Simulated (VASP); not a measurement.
# Be3Te2O (P3m1) in VASP: notebook

Be3Te2O is run at these levels: PBE; tasks: single point.

All numbers are computed with VASP 6.6.1; they aren't measurements. Logs are shortened: lines on timing, memory, paths and dates and some standing lists are left out, and cuts for length are marked.

### 1 The cell of the first run

Symmetry: P3m1, No. 156, trigonal system. Conventional cell: a = 4.352 Å, b = 4.352 Å, c = 6.464 Å, α = 90.00°, β = 90.00°, γ = 120.00°. Within 3.0 Å of Be (site symmetry 3m) lie 1 Be at 2.30 Å and 3 Te at 2.51 Å and 3 O at 2.78 Å. Be (site symmetry 3m) has 4 Be at 2.30 to 2.94 Å and 3 Te at 2.66 Å within 3.0 Å. Be (site symmetry 3m) has 1 O at 1.44 Å within 1.9 Å. Te (site symmetry 3m) has 6 Be at 2.60 to 2.66 Å and 2 Te at 3.15 to 3.31 Å and 3 O at 3.27 Å within 3.4 Å. Te (site symmetry 3m) has 6 Be at 2.51 to 3.40 Å and 3 O at 2.79 Å and 2 Te at 3.15 to 3.31 Å within 3.4 Å. Within 1.9 Å of O (site symmetry 3m) lie 1 Be at 1.44 Å.

The cell was generated, and may not be a known phase.

### 2 Single point, PBE

INCAR reads:

```
  ALGO = Normal
  EDIFF = 1E-6
  ENCUT = 600
  GGA = PE
  GGA_COMPAT = F
  ISIF = 2
  ISMEAR = 0
  LASPH = T
  LCHARG = T
  LELF = T
  LREAL = F
  LVHAR = T
  LWAVE = F
  NBANDS = 21
  NELM = 120
  PREC = Accurate
  SIGMA = 0.15
```

KPOINTS reads:

```
k-points
0
Gamma
  3 3 2
```

POSCAR reads:

```
Be3Te2O
1.0
    4.3515418474      0.0000000000      0.0000000000
   -2.1757709237      3.7685457854      0.0000000000
    0.0000000000      0.0000000000      6.4644363372
Be Te O
3 2 1
Direct
    0.6666666667      0.3333333333      0.3756655900
    0.6666666667      0.3333333333      0.0202181985
    0.0000000000      0.0000000000      0.7835534401
    0.3333333333      0.6666666667      0.8856547560
    0.3333333333      0.6666666667      0.3735445137
    0.0000000000      0.0000000000      0.5613625316
```

Potentials or basis: VASP PAW PBE potentials, release 64 (Be, Te, O).

Launch:

```bash
$ cat potpaw_PBE.64/Be/POTCAR potpaw_PBE.64/Te/POTCAR potpaw_PBE.64/O/POTCAR > POTCAR
$ mpirun -np 1 vasp_std > vasp.out
```

OUTCAR:

```text
EDIFF = 1E-6
   ENCUT = 600
   GGA = PE
   ISIF = 2
   ISMEAR = 0
   LASPH = T
   LREAL = F
   NELM = 120
   PREC = Accurate

 ion  position               nearest neighbor table
   1  0.667  0.333  0.376-   2 2.30   5 2.51   5 2.51   5 2.51
   2  0.667  0.333  0.020-   1 2.30   4 2.66   4 2.66   4 2.66
   3  0.000  0.000  0.784-   6 1.44   4 2.60   4 2.60   4 2.60
   4  0.333  0.667  0.886-   3 2.60   3 2.60   3 2.60   2 2.66   2 2.66   2 2.66   5 3.15   5 3.31

   5  0.333  0.667  0.374-   1 2.51   1 2.51   1 2.51   6 2.79   6 2.79   6 2.79   4 3.15   4 3.31

   6  0.000  0.000  0.561-   3 1.44   5 2.79   5 2.79   5 2.79

  LATTYP: Found a hexagonal cell.
 ALAT       =     4.3515418474
 C/A-ratio  =     1.4855507689

  Lattice vectors:

 A1 = (   4.3515418474,   0.0000000000,   0.0000000000)
 A2 = (  -2.1757709237,   3.7685457854,   0.0000000000)
 A3 = (   0.0000000000,   0.0000000000,   6.4644363372)

Analysis of symmetry for initial positions (statically):
=====================================================================
 Subroutine PRICEL returns:
 Original cell was already a primitive cell.

 Routine SETGRP: Setting up the symmetry group for a
 hexagonal supercell.

 Subroutine GETGRP returns: Found  6 space group operations
 (whereof  6 operations were pure point group operations)
 out of a pool of 24 trial point group operations.

The static configuration has the point symmetry C_3v.

Analysis of symmetry for dynamics (positions and initial velocities):
=====================================================================
 Subroutine PRICEL returns:
 Original cell was already a primitive cell.

 Routine SETGRP: Setting up the symmetry group for a
 hexagonal supercell.

 Subroutine GETGRP returns: Found  6 space group operations
 (whereof  6 operations were pure point group operations)
 out of a pool of 24 trial point group operations.

The dynamic configuration has the point symmetry C_3v.

 Subroutine INISYM returns: Found  6 space group operations
 (whereof  6 operations are pure point group operations),
 and found     1 'primitive' translations

----------------------------------------------------------------------------------------

                                     Primitive cell

  volume of cell :     106.0102

  direct lattice vectors                    reciprocal lattice vectors
     4.351541847  0.000000000  0.000000000     0.229803604  0.132677173  0.000000000
    -2.175770924  3.768545785  0.000000000     0.000000000  0.265354345  0.000000000
     0.000000000  0.000000000  6.464436337     0.000000000  0.000000000  0.154692528

  length of vectors
     4.351541847  4.351541847  6.464436337     0.265354345  0.265354345  0.154692528

  position of ions in fractional coordinates (direct lattice)
     0.666666667  0.333333333  0.375665590
     0.666666667  0.333333333  0.020218198
     0.000000000  0.000000000  0.783553440
     0.333333333  0.666666667  0.885654756
     0.333333333  0.666666667  0.373544514
     0.000000000  0.000000000  0.561362532

  ion indices of the primitive-cell ions
   primitive index   ion index
                 1           1
                 2           2
                 3           3
                 4           4
                 5           5
                 6           6

----------------------------------------------------------------------------------------

 KPOINTS: k-points

Automatic generation of k-mesh.
 Grid dimensions read from file:
 generate k-points for:    3    3    2

 Generating k-lattice:

  Cartesian coordinates                     Fractional coordinates (reciprocal lattice)
     0.076601201  0.044225724  0.000000000     0.333333333  0.000000000  0.000000000
     0.000000000  0.088451448  0.000000000     0.000000000  0.333333333  0.000000000
     0.000000000  0.000000000  0.077346264     0.000000000  0.000000000  0.500000000

  Length of vectors
     0.088451448  0.088451448  0.077346264

  Shift w.r.t. Gamma in fractional coordinates (k-lattice)
     0.000000000  0.000000000  0.000000000

 Subroutine IBZKPT returns following result:
 ===========================================

 Found      6 irreducible k-points:

 Following reciprocal coordinates:
            Coordinates               Weight
  0.000000  0.000000  0.000000      1.000000
  0.333333  0.000000  0.000000      6.000000
  0.333333  0.333333  0.000000      2.000000
  0.000000  0.000000  0.500000      1.000000
  0.333333  0.000000  0.500000      6.000000
  0.333333  0.333333  0.500000      2.000000
   k-points           NKPTS =      6   k-points in BZ     NKDIM =      6   number of bands    NBANDS=     21
   number of dos      NEDOS =    301   number of ions     NIONS =      6
   total plane-waves  NPLWV =  69984
   dimension x,y,z NGX =    36 NGY =   36 NGZ =   54
   dimension x,y,z NGXF=    72 NGYF=   72 NGZF=  108
   ions per type =               3   2   1
   NGX,Y,Z   is equivalent  to a cutoff of  13.75, 13.75, 13.89 a.u.
   NGXF,Y,Z  is equivalent  to a cutoff of  27.51, 27.51, 27.77 a.u.
 SYSTEM =  unknown system
   PREC   = accura    normal or accurate (medium, high low for compatibility)
   ISTART =      0    job   : 0-new  1-cont  2-samecut
   ICHARG =      2    charge: 1-file 2-atom 10-const
   ISPIN  =      1    spin polarized calculation?
   LNONCOLLINEAR =      F non collinear calculations
   LSORBIT =      F    spin-orbit coupling
   LASPH  =      T    aspherical Exc in radial PAW
   ENCUT  =  600.0 eV  44.10 Ry    6.64 a.u.   8.69  8.69 12.91*2*pi/ulx,y,z
   NELM   =    120;   NELMIN=  2; NELMDL= -5     # of ELM steps
   EDIFF  = 0.1E-05   stopping-criterion for ELM
   LREAL  =      F    real-space projection
   EDIFFG = 0.1E-04   stopping-criterion for IOM
   NSW    =      0    number of steps for IOM
   IBRION =     -1    ionic relax: 0-MD 1-quasi-New 2-CG
   NFREE  =      0    steps in history (QN), initial steepest desc. (CG)
   ISIF   =      2    stress and relaxation
   ISYM   =      2    0-nonsym 1-usesym 2-fastsym
   POTIM  = 0.5000    time-step for ionic-motion
   TEBEG  =    0.0;   TEEND  =   0.0 temperature during run
   PSTRESS=    0.0 pullay stress
   NELECT =      24.0000    total number of electrons
   NUPDOWN=      -1.0000    fix difference up-down
   EMIN   =  10.00;   EMAX   =-10.00  energy-range for DOS
   EFERMI =   0.00;   METHOD = LEGACY
   ISMEAR =     0;   SIGMA  =   0.15  broadening in eV -4-tet -1-fermi 0-gaus
   EFERMI_NEDOS =   21; number of points for ismear=-14 and -15
   IALGO  =     38    algorithm
   IMIX   =      4    mixing-type and parameters
     AMIX     =   0.40;   BMIX     =  1.00
     AMIX_MAG =   1.60;   BMIX_MAG =  1.00
  volume/ion in A,a.u.               =      17.67       119.23
  Fermi-wavevector in a.u.,A,eV,Ry     =   0.997768  1.885507 13.545145  0.995540
  Thomas-Fermi vector in A             =   2.129946
   LORBIT       =      0    0 simple, 1 ext, 2 COOP (PROOUT), +10 PAW based schemes
   GGA     = PE    functional components
   LHFCALC =     F    Hartree Fock is set to
   AEXX    =    0.0000 exact exchange contribution
   IVDW    =     0    specifies the selected vdW correction
   LEPSILON=     F    determine dielectric tensor
   LRPA    =     F    only Hartree local field effects (RPA)
 non-spin polarized calculation
 Gauss-broadening in eV      SIGMA  =   0.15
  energy-cutoff  :      600.00
  volume of cell :      106.01
 maximum number of plane-waves:      3546
 NGX is ok and might be reduce to    36
   NGX = 17   NGY = 17   NGZ = 25

 number of electron      23.9999997 magnetization

 Free energy of the ion-electron system (eV)
  ---------------------------------------------------
  ext. energy  EPLUGINS =         0.00000000
  ---------------------------------------------------
  free energy    TOTEN  =       -22.05827776 eV

  energy without entropy =      -22.02657128  energy(sigma->0) =      -22.04242452

 E-fermi :   5.4110     XC(G=0):  -9.4425

 val. band max:        5.2413595075   @ k =   0.3333   0.3333   0.5000
 cond. band min:       5.4876703085   @ k =   0.3333   0.0000   0.5000
 fundamental gap:      0.2463108010
 Fermi energy:         5.4109608219

 k-point     1 :       0.0000    0.0000    0.0000
  band No.  band energies     occupation
      1     -12.1027      2.00000
      2      -7.1988      2.00000
      3      -5.5384      2.00000
      4       0.1726      2.00000
      5       1.8877      2.00000
      6       1.8877      2.00000
[... 13 lines left out ...]
     20       9.5713      0.00000
     21      11.5401      0.00000

 k-point     2 :       0.3333    0.0000    0.0000
  band No.  band energies     occupation
      1     -12.0081      2.00000
      2      -6.9129      2.00000
      3      -5.1745      2.00000
      4      -0.5834      2.00000
      5       0.2983      2.00000
      6       0.8625      2.00000
[... 13 lines left out ...]
     20      11.5437      0.00000
     21      12.4934      0.00000

 k-point     3 :       0.3333    0.3333    0.0000
  band No.  band energies     occupation
      1     -11.9600      2.00000
      2      -6.7452      2.00000
      3      -4.9332      2.00000
      4      -1.0431      2.00000
      5      -0.0706      2.00000
      6       0.4157      2.00000
[... 13 lines left out ...]
     20      12.3936      0.00000
     21      12.7414      0.00000

 k-point     4 :       0.0000    0.0000    0.5000
  band No.  band energies     occupation
      1     -12.0970      2.00000
      2      -7.0859      2.00000
      3      -5.8577      2.00000
      4       1.1629      2.00000
      5       2.0742      2.00000
      6       2.0742      2.00000
[... 13 lines left out ...]
     20      10.2649      0.00000
     21      12.9355      0.00000

 k-point     5 :       0.3333    0.0000    0.5000
  band No.  band energies     occupation
      1     -12.0061      2.00000
      2      -6.6129      2.00000
      3      -5.7716      2.00000
      4      -0.3641      2.00000
      5       0.5541      2.00000
      6       1.2307      2.00000
[... 13 lines left out ...]
     20      11.6329      0.00000
     21      12.1897      0.00000

 k-point     6 :       0.3333    0.3333    0.5000
  band No.  band energies     occupation
      1     -11.9598      2.00000
      2      -6.3188      2.00000
      3      -5.7033      2.00000
      4      -0.4612      2.00000
      5      -0.3229      2.00000
      6      -0.1953      2.00000
[... 13 lines left out ...]
     20      11.0541      0.00000
     21      12.5187      0.00000

------------------------ aborting loop because EDIFF is reached ----------------------------------------

  FORCE on cell =-STRESS in cart. coord.  units (eV):
  Direction    XX          YY          ZZ          XY          YZ          ZX
  --------------------------------------------------------------------------------------
  -------------------------------------------------------------------------------------
  Total       -0.2775893     -0.2775893      0.1057153      0.0000000      0.0000000      0.0000000
  in kB       -4.1953250     -4.1953250      1.5977209      0.0000000      0.0000000      0.0000000
  external PRESSURE =      -2.2643097 kB  Pullay stress =       0.0000000 kB

 VOLUME and BASIS-vectors are now :
 -----------------------------------------------------------------------------
  energy-cutoff  :      600.00
  volume of cell :      106.01
      direct lattice vectors                 reciprocal lattice vectors
     4.351541847  0.000000000  0.000000000     0.229803604  0.132677173  0.000000000
    -2.175770924  3.768545785  0.000000000     0.000000000  0.265354345  0.000000000
     0.000000000  0.000000000  6.464436337     0.000000000  0.000000000  0.154692528

 POSITION                                       TOTAL-FORCE (eV/Angst)
 -----------------------------------------------------------------------------------
      2.17577      1.25618      2.42847        -0.000000      0.000000      0.068253
      2.17577      1.25618      0.13070         0.000000     -0.000000     -0.033611
      0.00000      0.00000      5.06523         0.000000     -0.000000     -0.065100
     -0.00000      2.51236      5.72526         0.000000     -0.000000      0.024081
     -0.00000      2.51236      2.41475        -0.000000     -0.000000      0.000653
      0.00000      0.00000      3.62889        -0.000000     -0.000000      0.005724
 -----------------------------------------------------------------------------------
    total drift:                                0.000000      0.000000      0.000189

  FREE ENERGIE OF THE ION-ELECTRON SYSTEM (eV)
  ---------------------------------------------------
  free  energy   TOTEN  =       -22.0582777621 eV

  energy  without entropy=      -22.0265712768  energy(sigma->0) =      -22.04242452
```

Wall time 19 s (1 thread of Intel Xeon Platinum 8488C (Sapphire Rapids), shared host); peak memory 0.24 GiB.

Results:

```yaml
Free_energy: -22.0583 eV
Pressure: -0.2 GPa
Largest_force: 0.068 eV/Å
Band_gap_on_the_k_mesh: zero (bands 12 and 13 overlap by 1.34 eV)
```

Forces on the atoms (eV/Å):
```
Be   0.000  0.000  0.068
Be   0.000  0.000 -0.034
Be   0.000  0.000 -0.065
Te   0.000  0.000  0.024
Te   0.000  0.000  0.001
O    0.000  0.000  0.006
```

Caveat: the k points lie up to 0.56 Å⁻¹ apart, too coarse for converged energies and pressures of a metal; spin-orbit coupling is left out, which moves the levels of the heavy elements.

### 3 Single point, PBE

This run uses another cell than the first one, of 17.63 Å³/atom.

INCAR reads:

```
SYSTEM = Be3Te2O
  PREC = Accurate
  ENCUT = 600
  EDIFF = 1E-6
  ISMEAR = 0
  SIGMA = 0.15
  LREAL = .False.
  LASPH = .True.
  NELM = 120
  ALGO = Normal
  ISIF = 2
  LWAVE = .False.
  LCHARG = .True.
  GGA = PE
  LELF = .True.
  LVHAR = .True.
  NBANDS = 21
  GGA_COMPAT = .False.
```

KPOINTS reads:

```
regular mesh
0
Gamma
  4 4 2
  0 0 0
```

POSCAR reads:

```
Be3Te2O
1.0
    3.7380153037      0.0000000000      0.0000000000
   -1.8690076518      3.2372162127      0.0000000000
    0.0000000000      0.0000000000      8.7409629595
Be Te O
3 2 1
Direct
    0.3333333333      0.6666666667      0.5790047383
    0.0000000000      0.0000000000      0.1808640996
    0.6666666667      0.3333333333      0.9585459363
    0.6666666667      0.3333333333      0.6837911641
    0.3333333333      0.6666666667      0.3026612198
    0.0000000000      0.0000000000      0.0021328418
```

Potentials or basis: VASP PAW PBE potentials, release 64 (Be, Te, O).

Launch:

```bash
$ cat potpaw_PBE.64/Be/POTCAR potpaw_PBE.64/Te/POTCAR potpaw_PBE.64/O/POTCAR > POTCAR
$ mpirun -np 1 vasp_std > vasp.out
```

It took 23 s on 1 thread of Intel Xeon Platinum 8488C (Sapphire Rapids), shared host; peak memory 0.24 GiB.

It converged, with:

```
Free energy            : -25.8376 eV
Pressure               : 0.4 GPa
Largest force          : 0.080 eV/Å
Band gap on the k mesh : zero (filled and empty bands touch)
```

Forces in eV/Å, atoms in the order of the input:
```
Be   0.000  0.000 -0.006
Be   0.000  0.000  0.051
Be   0.000  0.000  0.032
Te   0.000  0.000  0.000
Te   0.000  0.000  0.003
O    0.000  0.000 -0.080
```

Stress tensor (GPa, compression positive):
```
0.47 0.00 0.00
0.00 0.47 0.00
0.00 0.00 0.38
```

Levels at points of the mesh, in eV from the Fermi level:
```csv
k point,band 9,band 10,band 11,band 12,band 13,band 14,band 15,band 16
"(0.00, 0.00, 0.00)",-0.97,-0.97,-0.20,-0.03,-0.03,3.59,3.71,3.71
"(0.50, 0.00, 0.00)",-3.37,-3.08,-2.60,-1.68,0.89,2.57,2.68,3.70
"(0.00, 0.00, 0.50)",-0.90,-0.90,-0.14,-0.14,0.99,3.04,3.92,3.92
"(0.50, 0.00, 0.50)",-4.16,-2.73,-2.44,-1.50,1.14,2.14,2.78,2.90
```

Caveat: the k points lie up to 0.49 Å⁻¹ apart; semilocal functionals underestimate gaps, and a narrow one can read as zero; spin-orbit coupling is left out, which moves the levels of the heavy elements.

The gap in the log of VASP goes by the Fermi energy; the results here count the filled bands.